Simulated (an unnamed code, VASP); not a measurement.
## One calculation of AlN, two programs

The input POSCAR:

```
AlN
1.0
    3.1100000000      0.0000000000      0.0000000000
   -1.5550000000      2.6933390058      0.0000000000
    0.0000000000      0.0000000000      4.9868204645
Al N
2 2
Direct
    0.3333333333      0.6666666667     -0.0008250195
    0.6666666667      0.3333333333      0.4991749805
    0.3333333333      0.6666666667      0.3808250195
    0.6666666667      0.3333333333      0.8808250195
```

INCAR.step1

```
PREC = Accurate ; ENCUT = 660
ISMEAR = 0 ; SIGMA = 0.01
LREAL = False ; LASPH = True
NELM = 120 ; NBANDS = 16
GGA = PE ; ALGO = Normal
EDIFF = 1E-5 ; LWAVE = True
LCHARG = False ; GGA_COMPAT = False
```

The input INCAR.step2:

```
PREC = Accurate ; ENCUT = 660
EDIFF = 1E-6 ; ISMEAR = 0
SIGMA = 0.01 ; LREAL = False
LASPH = True ; NELM = 120
ALGO = Normal ; ISIF = 2
LWAVE = False ; LCHARG = True
METAGGA = R2SCAN ; LMIXTAU = True
LELF = True ; LVHAR = True
NBANDS = 16 ; ISTART = 1
GGA_COMPAT = False
```

KPOINTS

```
regular mesh
0
Gamma
  6 6 4
```

Input for the unnamed code:

```yaml
crystal:
  lattice:
    - [3.11, 0.0, 0.0]
    - [-1.555, 2.6933390058, 0.0]
    - [0.0, 0.0, 4.9868204645]
  atoms:
    - { symbol: Al, position: [0.3333333333, 0.6666666667, -0.0008250195] }
    - { symbol: Al, position: [0.6666666667, 0.3333333333, 0.4991749805] }
    - { symbol: "N", position: [0.3333333333, 0.6666666667, 0.3808250195] }
    - { symbol: "N", position: [0.6666666667, 0.3333333333, 0.8808250195] }
scf:
  occupations: { method: fixed }
  n_extra_bands: 4
output:
  eigenvalues: true
kpoints:
  mp_grid: { grid: [6, 6, 4] }
hamiltonian:
  xc: r2scan
```

Alike in both runs: task single point; functional r2SCAN; k mesh 6 × 6 × 4; no spin polarisation.

|  | VASP | unnamed code |
| --- | --- | --- |
| version | VASP 6.6.1 | unnamed code |
| potentials or method | VASP PAW PBE potentials, release 64 (Al, N) | scalar-relativistic, plane waves, PAW |
| plane-wave cutoff (eV) | 660 | 500 |
| occupations | gaussian, width 0.01 eV | fixed |
| valence electrons in the cell | 16 | 16 |

The unnamed code gave:

- gap on the k mesh at the Fermi level (eV): 4.85
- least direct gap on the mesh (eV): 4.85

Question: Which values does VASP return?

Answer: gap on the k mesh at the Fermi level (eV): 4.88; least direct gap on the mesh (eV): 4.88.

VASP's potentials were made for PBE, not for r2SCAN.

Cost of the runs:

- unnamed code: 1 s of wall time on 4 threads of an Intel Xeon Platinum 8175M (Skylake/Cascade Lake), started by `dft run input.yaml --threads 4 --pin off --max-ram 11264MiB --backend cpu --events-out ev --progress --plain --runs-dir out`.

Each run was timed once on a host shared with other jobs, which can slow it. A run may also have computed things that aren't shown. The unnamed code was a development build.
